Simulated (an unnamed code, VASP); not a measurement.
**Si in VASP and in the unnamed code**

INCAR

```
  PREC = Accurate
  ENCUT = 520
  EDIFF = 1E-6
  ISMEAR = 0
  SIGMA = 0.15
  LREAL = F
  LASPH = T
  NELM = 80
  ALGO = Normal
  ISIF = 2
  LWAVE = F
  LCHARG = F
  GGA = CA
  NBANDS = 11
```

File KPOINTS:

```
regular mesh
0
Gamma
  26 26 26
```

Contents of POSCAR:

```
Si
1.0
   -2.5015362239      2.5015362239      1.2400342740
    2.5015362239     -2.5015362239      1.2400342740
    2.5015362239      2.5015362239     -1.2400342740
Si
2
Direct
    0.2500000000      0.7500000000      0.5000000000
    0.5000000000      0.5000000000      0.0000000000
```

Input for the unnamed code:

```yaml
crystal:
  lattice:
    - [-2.5015362239, 2.5015362239, 1.240034274]
    - [2.5015362239, -2.5015362239, 1.240034274]
    - [2.5015362239, 2.5015362239, -1.240034274]
  atoms:
    - { symbol: Si, position: [0.25, 0.75, 0.5] }
    - { symbol: Si, position: [0.5, 0.5, 0.0] }
basis:
  ecutwfc: 420
kpoints:
  mp_grid: { grid: [26, 26, 26] }
hamiltonian:
  xc: lda
scf:
  occupations: { method: gaussian, width: 0.15 }
output:
  forces: true
  stress: true
  eigenvalues: true
```

Change from the starting cell: strain +0.050 along x and y, -0.050 along z, atoms carried along.

Alike in both runs: task single point; functional LDA; k mesh 26 × 26 × 26; occupations gaussian, width 0.15 eV; no spin polarisation.

```csv
,VASP,unnamed code
version,VASP 6.6.1,unnamed code
potentials or method,"VASP PAW LDA potentials, release 64 (Si)","scalar-relativistic, plane waves, PAW"
plane-wave cutoff (eV),520,420
valence electrons in the cell,8,8
```

```tsv
	VASP	unnamed code	unnamed code less VASP
gap on the k mesh at the Fermi level (eV)	none	none	-
pressure (GPa)	-4.1	-4.1	-0.06
traceless stress, the component that is largest in VASP (GPa)	8.26	8.23	-0.025
```

LDA's correlation is that of Perdew and Zunger in VASP and of Perdew and Wang (1992) in the unnamed code. A gap of «none» marks a metal or a gap that the smearing closes.

Cost of the runs:

- unnamed code: 7.1 s of wall time on 2 threads of a virtual AMD Turin (Zen 5), started by `dft run input.yaml --threads 2 --pin off --max-ram 5120MiB --backend cpu --events-out ev --progress --plain --runs-dir out`.

Each time is that of a single run on a host shared with other jobs, which can slow it. A run may also have computed things that aren't shown. The unnamed code was a development build.
